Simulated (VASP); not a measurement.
# CdS4 (Im-3m) in VASP: further runs

CdS4 is run at these levels: PBE; tasks: single point, relaxation of cell and atoms.

Everything below comes from runs of VASP 6.6.1. Logs are shortened: lines on timing, memory, paths and dates and some standing lists are left out, and cuts for length are marked.

## Step 1: The cell of the first run

The structure is cubic, space group Im-3m (No. 229). The conventional cell has a = 6.141 Å, b = 6.141 Å, c = 6.141 Å, α = 90.00°, β = 90.00°, γ = 90.00°. Cd (site symmetry m-3m) has 8 S at 2.66 Å within 3.5 Å. S (site symmetry -3m) has 2 Cd at 2.66 Å and 6 S at 3.07 Å within 3.5 Å.

The cell was generated, and may not be a known phase.

## Step 2: Single point, PBE

Input file INCAR:

```
PREC     = Accurate       # precision mode
ENCUT    = 520            # plane-wave cutoff, eV
EDIFF    = 1E-7           # SCF threshold, eV
ISMEAR   = 0              # smearing method
SIGMA    = 0.1            # smearing width, eV
LREAL    = False          # projectors in reciprocal space
LASPH    = True           # aspherical terms in the spheres
NELM     = 80             # most SCF steps
ALGO     = Normal         # electronic algorithm
ISIF     = 2              # what is computed and relaxed
LWAVE    = False          # write WAVECAR
LCHARG   = False          # write CHGCAR
GGA      = PE             # functional
NBANDS   = 26             # bands
```

Input file KPOINTS:

```
Automatic mesh
0
Gamma
  4 4 4
```

Input file POSCAR:

```
CdS4
1.0
   -3.0706547400      3.0706547400      3.0706547400
    3.0706547400     -3.0706547400      3.0706547400
    3.0706547400      3.0706547400     -3.0706547400
Cd S
1 4
Direct
    0.0000000000      0.0000000000      0.0000000000
    0.0000000000      0.0000000000      0.5000000000
    0.0000000000      0.5000000000      0.0000000000
    0.5000000000      0.0000000000      0.0000000000
    0.5000000000      0.5000000000      0.5000000000
```

Potentials or basis: VASP PAW PBE potentials, release 64 (Cd, S).

Run with:

```sh
> cat potpaw_PBE.64/Cd/POTCAR potpaw_PBE.64/S/POTCAR > POTCAR
> mpirun -np 1 vasp_std > vasp.out
```

OUTCAR:

```text
PREC = Accurate
   ENCUT = 520
   EDIFF = 1E-7
   ISMEAR = 0
   LREAL = False
   LASPH = True
   NELM = 80
   ISIF = 2
   GGA = PE

 ion  position               nearest neighbor table
   1  0.000  0.000  0.000-   2 2.66   3 2.66   4 2.66   5 2.66   2 2.66   3 2.66   4 2.66   5 2.66

   2  0.000  0.000  0.500-   1 2.66   1 2.66
   3  0.000  0.500  0.000-   1 2.66   1 2.66
   4  0.500  0.000  0.000-   1 2.66   1 2.66
   5  0.500  0.500  0.500-   1 2.66   1 2.66

  LATTYP: Found a body centered cubic cell.
 ALAT       =     6.1413094800

  Lattice vectors:

 A1 = (  -3.0706547400,   3.0706547400,   3.0706547400)
 A2 = (   3.0706547400,  -3.0706547400,   3.0706547400)
 A3 = (   3.0706547400,   3.0706547400,  -3.0706547400)

Analysis of symmetry for initial positions (statically):
=====================================================================
 Subroutine PRICEL returns:
 Original cell was already a primitive cell.

 Routine SETGRP: Setting up the symmetry group for a
 body centered cubic supercell.

 Subroutine GETGRP returns: Found 48 space group operations
 (whereof 48 operations were pure point group operations)
 out of a pool of 48 trial point group operations.

The static configuration has the point symmetry O_h .

Analysis of symmetry for dynamics (positions and initial velocities):
=====================================================================
 Subroutine PRICEL returns:
 Original cell was already a primitive cell.

 Routine SETGRP: Setting up the symmetry group for a
 body centered cubic supercell.

 Subroutine GETGRP returns: Found 48 space group operations
 (whereof 48 operations were pure point group operations)
 out of a pool of 48 trial point group operations.

The dynamic configuration has the point symmetry O_h .

 Subroutine INISYM returns: Found 48 space group operations
 (whereof 48 operations are pure point group operations),
 and found     1 'primitive' translations

----------------------------------------------------------------------------------------

                                     Primitive cell

  volume of cell :     115.8118

  direct lattice vectors                    reciprocal lattice vectors
    -3.070654740  3.070654740  3.070654740     0.000000000  0.162831722  0.162831722
     3.070654740 -3.070654740  3.070654740     0.162831722  0.000000000  0.162831722
     3.070654740  3.070654740 -3.070654740     0.162831722  0.162831722  0.000000000

[... 72 lines left out ...]
   EDIFF  = 0.1E-06   stopping-criterion for ELM
   LREAL  =      F    real-space projection
   EDIFFG = 0.1E-05   stopping-criterion for IOM
   NSW    =      0    number of steps for IOM
   IBRION =     -1    ionic relax: 0-MD 1-quasi-New 2-CG
   NFREE  =      0    steps in history (QN), initial steepest desc. (CG)
   ISIF   =      2    stress and relaxation
   ISYM   =      2    0-nonsym 1-usesym 2-fastsym
   POTIM  = 0.5000    time-step for ionic-motion
   TEBEG  =    0.0;   TEEND  =   0.0 temperature during run
   PSTRESS=    0.0 pullay stress
   NELECT =      36.0000    total number of electrons
   NUPDOWN=      -1.0000    fix difference up-down
   EMIN   =  10.00;   EMAX   =-10.00  energy-range for DOS
   EFERMI =   0.00;   METHOD = LEGACY
   ISMEAR =     0;   SIGMA  =   0.10  broadening in eV -4-tet -1-fermi 0-gaus
   EFERMI_NEDOS =   21; number of points for ismear=-14 and -15
   IALGO  =     38    algorithm
   IMIX   =      4    mixing-type and parameters
     AMIX     =   0.40;   BMIX     =  1.00
     AMIX_MAG =   1.60;   BMIX_MAG =  1.00
  volume/ion in A,a.u.               =      23.16       156.31
  Fermi-wavevector in a.u.,A,eV,Ry     =   1.108982  2.095673 16.733018  1.229842
  Thomas-Fermi vector in A             =   2.245516
   LORBIT       =      0    0 simple, 1 ext, 2 COOP (PROOUT), +10 PAW based schemes
   GGA     = PE    functional components
   LHFCALC =     F    Hartree Fock is set to
   AEXX    =    0.0000 exact exchange contribution
   IVDW    =     0    specifies the selected vdW correction
   LEPSILON=     F    determine dielectric tensor
   LRPA    =     F    only Hartree local field effects (RPA)
 non-spin polarized calculation
 Gauss-broadening in eV      SIGMA  =   0.10
  energy-cutoff  :      520.00
  volume of cell :      115.81
 maximum number of plane-waves:      3151
   NGX = 19   NGY = 19   NGZ = 19

 number of electron      35.9999999 magnetization

 Free energy of the ion-electron system (eV)
  ---------------------------------------------------
  ext. energy  EPLUGINS =         0.00000000
  ---------------------------------------------------
  free energy    TOTEN  =       -13.22160937 eV

  energy without entropy =      -13.19963553  energy(sigma->0) =      -13.21062245

 E-fermi :   2.6055     XC(G=0):  -9.3185

 val. band max:        2.5643712554   @ k =   0.5000   0.5000   0.2500
 cond. band min:       2.6740531718   @ k =   0.5000   0.5000   0.2500
 fundamental gap:      0.1096819164
 Fermi energy:         2.6054626844

 k-point     1 :       0.0000    0.0000    0.0000
  band No.  band energies     occupation
      1     -11.2166      2.00000
      2      -9.1497      2.00000
      3      -9.1497      2.00000
      4      -9.1497      2.00000
      5      -5.6065      2.00000
      6      -5.6065      2.00000
[... 221 lines left out ...]
     25       9.9930      0.00000
     26      11.6227      0.00000

------------------------ aborting loop because EDIFF is reached ----------------------------------------

  FORCE on cell =-STRESS in cart. coord.  units (eV):
  Direction    XX          YY          ZZ          XY          YZ          ZX
  --------------------------------------------------------------------------------------
  -------------------------------------------------------------------------------------
  Total       -1.2972431     -1.2972431     -1.2972431     -0.0000000      0.0000000     -0.0000000
  in kB      -17.9464684    -17.9464684    -17.9464684     -0.0000000      0.0000000     -0.0000000
  external PRESSURE =     -17.9464684 kB  Pullay stress =       0.0000000 kB

 VOLUME and BASIS-vectors are now :
 -----------------------------------------------------------------------------
  energy-cutoff  :      520.00
  volume of cell :      115.81
      direct lattice vectors                 reciprocal lattice vectors
    -3.070654740  3.070654740  3.070654740     0.000000000  0.162831722  0.162831722
     3.070654740 -3.070654740  3.070654740     0.162831722  0.000000000  0.162831722
     3.070654740  3.070654740 -3.070654740     0.162831722  0.162831722  0.000000000

 POSITION                                       TOTAL-FORCE (eV/Angst)
 -----------------------------------------------------------------------------------
      0.00000      0.00000      0.00000        -0.000000     -0.000000     -0.000000
      1.53533      1.53533     -1.53533        -0.000000     -0.000000     -0.000000
      1.53533     -1.53533      1.53533        -0.000000     -0.000000      0.000000
     -1.53533      1.53533      1.53533         0.000000      0.000000     -0.000000
      1.53533      1.53533      1.53533         0.000000     -0.000000     -0.000000
 -----------------------------------------------------------------------------------
    total drift:                                0.000000     -0.000000      0.000000

  FREE ENERGIE OF THE ION-ELECTRON SYSTEM (eV)
  ---------------------------------------------------
  free  energy   TOTEN  =       -13.2216093730 eV

  energy  without entropy=      -13.1996355333  energy(sigma->0) =      -13.21062245
```

Run time: 16 s. Hardware: 1 thread of Intel Xeon 6975P-C (Granite Rapids), shared host; peak memory 0.23 GiB.

What came out:

```yaml
Free_energy: -13.2216 eV
Pressure: -1.8 GPa
Band_gap_on_the_k_mesh: zero (bands 18 and 19 overlap by 2.42 eV)
```

Caveat: the k points lie up to 0.36 Å⁻¹ apart, too coarse for converged energies and pressures of a metal.

## Step 3: Single point, PBE

This run uses another cell than the first one, of 22.29 Å³/atom.

Input file INCAR:

```
SYSTEM = CdS4
PREC     = Accurate       ! precision mode
ENCUT    = 520            ! plane-wave cutoff, eV
EDIFF    = 1E-6           ! SCF threshold, eV
ISMEAR   = 0              ! smearing method
SIGMA    = 0.1            ! smearing width, eV
LREAL    = .False.        ! projectors in reciprocal space
LASPH    = .True.         ! aspherical terms in the spheres
NELM     = 60             ! most SCF steps
ALGO     = Normal         ! electronic algorithm
ISIF     = 2              ! what is computed and relaxed
LWAVE    = .False.        ! write WAVECAR
LCHARG   = .False.        ! write CHGCAR
GGA      = PE             ! functional
NBANDS   = 26             ! bands
```

Input file KPOINTS:

```
regular mesh
0
Gamma
  10 10 10
  0 0 0
```

POSCAR, as its differences from that of step 2:

```diff
@@ -2,5 +2,5 @@
 1.0
-   -3.0706547400      3.0706547400      3.0706547400
-    3.0706547400     -3.0706547400      3.0706547400
-    3.0706547400      3.0706547400     -3.0706547400
+   -3.0316421596      3.0316421596      3.0316421596
+    3.0316421596     -3.0316421596      3.0316421596
+    3.0316421596      3.0316421596     -3.0316421596
 Cd S
```

Potentials or basis: VASP PAW PBE potentials, release 64 (Cd, S).

Run with:

```sh
> cat potpaw_PBE.64/Cd/POTCAR potpaw_PBE.64/S/POTCAR > POTCAR
> mpirun -np 1 vasp_std > vasp.out
```

Run time: 60 s. Hardware: 1 thread of Intel Xeon 6975P-C (Granite Rapids), shared host; peak memory 0.3 GiB.

It converged, with:

* Free energy: -13.3160 eV
* Pressure: 0.3 GPa
* Band gap on the k mesh: zero (bands 18 and 19 overlap by 2.42 eV)

Levels at points of the mesh, in eV from the Fermi level:
```
           k point  band 16  band 17  band 18  band 19  band 20  band 21
(0.00, 0.00, 0.00)     0.16     0.18     0.18     0.18     0.90     1.80
(0.50, 0.00, 0.00)    -1.80    -1.05    -1.01    -0.80     0.87     1.09
(0.50, 0.50, 0.50)     1.09     1.09     1.09     1.19     1.19     1.19
```

## Step 4: Relaxation of cell and atoms, PBE

Input file INCAR:

```
PREC = Accurate ; ENCUT = 600
EDIFF = 1E-7 ; ISMEAR = 0
SIGMA = 0.1 ; LREAL = F
LASPH = T ; NELM = 80
ALGO = Normal ; ISIF = 3
LWAVE = F ; LCHARG = F
GGA = PE ; IBRION = 2
NSW = 100 ; EDIFFG = -0.01
```

Input file KPOINTS:

```
regular mesh
0
Gamma
  10 10 10
```

POSCAR, as its differences from that of step 3:

```diff
@@ -2,5 +2,5 @@
 1.0
-   -3.0316421596      3.0316421596      3.0316421596
-    3.0316421596     -3.0316421596      3.0316421596
-    3.0316421596      3.0316421596     -3.0316421596
+   -3.0706547400      3.0706547400      3.0706547400
+    3.0706547400     -3.0706547400      3.0706547400
+    3.0706547400      3.0706547400     -3.0706547400
 Cd S
```

Potentials or basis: VASP PAW PBE potentials, release 64 (Cd, S).

Run with:

```sh
> cat potpaw_PBE.64/Cd/POTCAR potpaw_PBE.64/S/POTCAR > POTCAR
> mpirun -np 1 vasp_std > vasp.out
```

OUTCAR:

```text
PREC = Accurate
   ENCUT = 600
   EDIFF = 1E-7
   ISMEAR = 0
   LREAL = F
   LASPH = T
   NELM = 80
   ISIF = 3
   GGA = PE
   IBRION = 2
   NSW = 100
   EDIFFG = -0.01

 ion  position               nearest neighbor table
   1  0.000  0.000  0.000-   2 2.66   3 2.66   4 2.66   5 2.66   2 2.66   3 2.66   4 2.66   5 2.66

   2  0.000  0.000  0.500-   1 2.66   1 2.66
   3  0.000  0.500  0.000-   1 2.66   1 2.66
   4  0.500  0.000  0.000-   1 2.66   1 2.66
   5  0.500  0.500  0.500-   1 2.66   1 2.66

  LATTYP: Found a body centered cubic cell.
 ALAT       =     6.1413094800

  Lattice vectors:

 A1 = (  -3.0706547400,   3.0706547400,   3.0706547400)
 A2 = (   3.0706547400,  -3.0706547400,   3.0706547400)
 A3 = (   3.0706547400,   3.0706547400,  -3.0706547400)

Analysis of symmetry for initial positions (statically):
=====================================================================
 Subroutine PRICEL returns:
 Original cell was already a primitive cell.

 Routine SETGRP: Setting up the symmetry group for a
 body centered cubic supercell.

 Subroutine GETGRP returns: Found 48 space group operations
 (whereof 48 operations were pure point group operations)
 out of a pool of 48 trial point group operations.

The static configuration has the point symmetry O_h .

Analysis of symmetry for dynamics (positions and initial velocities):
=====================================================================
 Subroutine PRICEL returns:
 Original cell was already a primitive cell.

 Routine SETGRP: Setting up the symmetry group for a
 body centered cubic supercell.

 Subroutine GETGRP returns: Found 48 space group operations
 (whereof 48 operations were pure point group operations)
 out of a pool of 48 trial point group operations.

The dynamic configuration has the point symmetry O_h .

[... 128 lines left out ...]
   LORBIT       =      0    0 simple, 1 ext, 2 COOP (PROOUT), +10 PAW based schemes
   GGA     = PE    functional components
   LHFCALC =     F    Hartree Fock is set to
   AEXX    =    0.0000 exact exchange contribution
   IVDW    =     0    specifies the selected vdW correction
   LEPSILON=     F    determine dielectric tensor
   LRPA    =     F    only Hartree local field effects (RPA)
 conjugate gradient relaxation of ions
 non-spin polarized calculation
 Gauss-broadening in eV      SIGMA  =   0.10
  energy-cutoff  :      600.00
  volume of cell :      115.81
 maximum number of plane-waves:      3925
   NGX = 21   NGY = 21   NGZ = 21

--------------------------------------- Ionic step        1  -------------------------------------------

 number of electron      36.0000001 magnetization

 Free energy of the ion-electron system (eV)
  ---------------------------------------------------
  ext. energy  EPLUGINS =         0.00000000
  ---------------------------------------------------
  free energy    TOTEN  =       -13.29490636 eV

  energy without entropy =      -13.27359614  energy(sigma->0) =      -13.28425125

------------------------ aborting loop because EDIFF is reached ----------------------------------------

  FORCE on cell =-STRESS in cart. coord.  units (eV):
  Direction    XX          YY          ZZ          XY          YZ          ZX
  --------------------------------------------------------------------------------------
  -------------------------------------------------------------------------------------
  Total       -1.3293104     -1.3293104     -1.3293104     -0.0000000      0.0000000     -0.0000000
  in kB      -18.3900973    -18.3900973    -18.3900973     -0.0000000      0.0000000     -0.0000000
  external PRESSURE =     -18.3900973 kB  Pullay stress =       0.0000000 kB
[... 65 lines left out ...]
--------------------------------------- Ionic step        3  -------------------------------------------

 number of electron      36.0000000 magnetization

 Free energy of the ion-electron system (eV)
  ---------------------------------------------------
  ext. energy  EPLUGINS =         0.00000000
  ---------------------------------------------------
  free energy    TOTEN  =       -13.31775171 eV

  energy without entropy =      -13.29751076  energy(sigma->0) =      -13.30763123

 E-fermi :   2.9072     XC(G=0):  -9.4715

 val. band max:        2.9066268753   @ k =   0.2000   0.2000   0.1000
 cond. band min:       2.9302967499   @ k =  -0.4000   0.5000   0.1000
 fundamental gap:      0.0236698746
 Fermi energy:         2.9072234426

 k-point     1 :       0.0000    0.0000    0.0000
  band No.  band energies     occupation
      1     -11.0990      2.00000
      2      -8.9059      2.00000
      3      -8.9059      2.00000
      4      -8.9059      2.00000
      5      -5.3475      2.00000
      6      -5.3475      2.00000
[... 589 lines left out ...]
     21       4.2773      0.00000
     22       5.3700      0.00000

 [... further k-points ...]

------------------------ aborting loop because EDIFF is reached ----------------------------------------

  FORCE on cell =-STRESS in cart. coord.  units (eV):
  Direction    XX          YY          ZZ          XY          YZ          ZX
  --------------------------------------------------------------------------------------
  -------------------------------------------------------------------------------------
  Total        0.0025088      0.0025088      0.0025088      0.0000000     -0.0000000      0.0000000
  in kB        0.0359017      0.0359017      0.0359017      0.0000000     -0.0000000      0.0000000
  external PRESSURE =       0.0359017 kB  Pullay stress =       0.0000000 kB
[... 20 lines left out ...]
  FREE ENERGIE OF THE ION-ELECTRON SYSTEM (eV)
  ---------------------------------------------------
  free  energy   TOTEN  =       -13.3177517063 eV

  energy  without entropy=      -13.2975107552  energy(sigma->0) =      -13.30763123

 reached required accuracy - stopping structural energy minimisation
```

OSZICAR:

```text
N       E                     dE             d eps       ncg     rms          rms(c)
[... 31 lines left out ...]
DAV:   3    -0.133178736203E+02    0.62039E-03   -0.17000E-03  2350   0.324E-01    0.184E-01
DAV:   4    -0.133177657735E+02    0.10785E-03   -0.28189E-04  2068   0.130E-01    0.237E-02
DAV:   5    -0.133177554356E+02    0.10338E-04   -0.86058E-05  2284   0.126E-01    0.258E-02
DAV:   6    -0.133177519312E+02    0.35044E-05   -0.13806E-05  2212   0.463E-02    0.442E-03
DAV:   7    -0.133177517680E+02    0.16326E-06   -0.26988E-07  1856   0.408E-03    0.253E-03
DAV:   8    -0.133177515986E+02    0.16933E-06   -0.55709E-08  1052   0.220E-03    0.535E-04
DAV:   9    -0.133177517077E+02   -0.10907E-06   -0.91100E-09  1034   0.740E-04    0.128E-04
DAV:  10    -0.133177517063E+02    0.14411E-08   -0.30104E-09  1034   0.387E-04
   3 F= -.13317752E+02 E0= -.13307631E+02  d E =-.228453E-01
```

Run time: 2.6 min. Hardware: 1 thread of Intel Xeon 6975P-C (Granite Rapids), shared host; peak memory 0.35 GiB.

What came out:

* Free energy: -13.3178 eV
* Relaxed volume: 22.39 Å³/atom
* Relaxed cell: a = 5.259 Å, b = 5.259 Å, c = 5.259 Å, α = 109.47°, β = 109.47°, γ = 109.47°
* Space group after relaxing (to 0.1 Å): Im-3m (No. 229)
* Energy gained by relaxing: 4.6 meV/atom
* Ionic steps: 3
* Pressure after relaxing: 0.0 GPa
* Band gap on the k mesh: zero (bands 18 and 19 overlap by 2.40 eV)

The path:
```csv
step,energy change (eV),largest force (eV/Å),pressure (GPa),volume (Å³)
1,0.0000,0.0000,-1.84,115.81
2,-0.0223,0.0000,0.30,111.41
3,-0.0228,0.0000,0.00,111.96
```

Final structure:
```
CELL_PARAMETERS angstrom
-3.03623 3.03623 3.03623
3.03623 -3.03623 3.03623
3.03623 3.03623 -3.03623
ATOMIC_POSITIONS crystal
Cd 0.00000 0.00000 0.00000
S 0.00000 0.00000 0.50000
S 0.00000 0.50000 0.00000
S 0.50000 0.00000 0.00000
S 0.50000 0.50000 0.50000
```

Levels at points of the mesh, in eV from the Fermi level:
```csv
k point,band 16,band 17,band 18,band 19,band 20,band 21
"(0.00, 0.00, 0.00)",0.16,0.18,0.18,0.18,0.89,1.79
"(0.50, 0.00, 0.00)",-1.78,-1.04,-1.00,-0.80,0.86,1.08
"(0.50, 0.50, 0.50)",1.08,1.08,1.08,1.18,1.18,1.18
```

## Step 5: Overview

```csv
task,cell,k mesh,cutoff (eV),gap on the mesh (eV),pressure (GPa)
single point,"a = 5.319 Å, angles 109.5°, 5 atoms",4 × 4 × 4,520,none,-1.8
single point,"a = 5.251 Å, angles 109.5°, 5 atoms",10 × 10 × 10,520,none,0.3
relaxation of cell and atoms,"relaxed from a = 5.319 Å, angles 109.5°, 5 atoms",10 × 10 × 10,600,none,0.0
```

Alike in all rows: level PBE; potentials or basis VASP PAW PBE potentials, release 64 (Cd, S); no spin polarisation; smearing gaussian 0.1 eV.

Caveats: some runs use coarse meshes.

Absolute energies hang on the potentials; compare differences alone.

The gap in the log of VASP goes by the Fermi energy; the results here count the filled bands.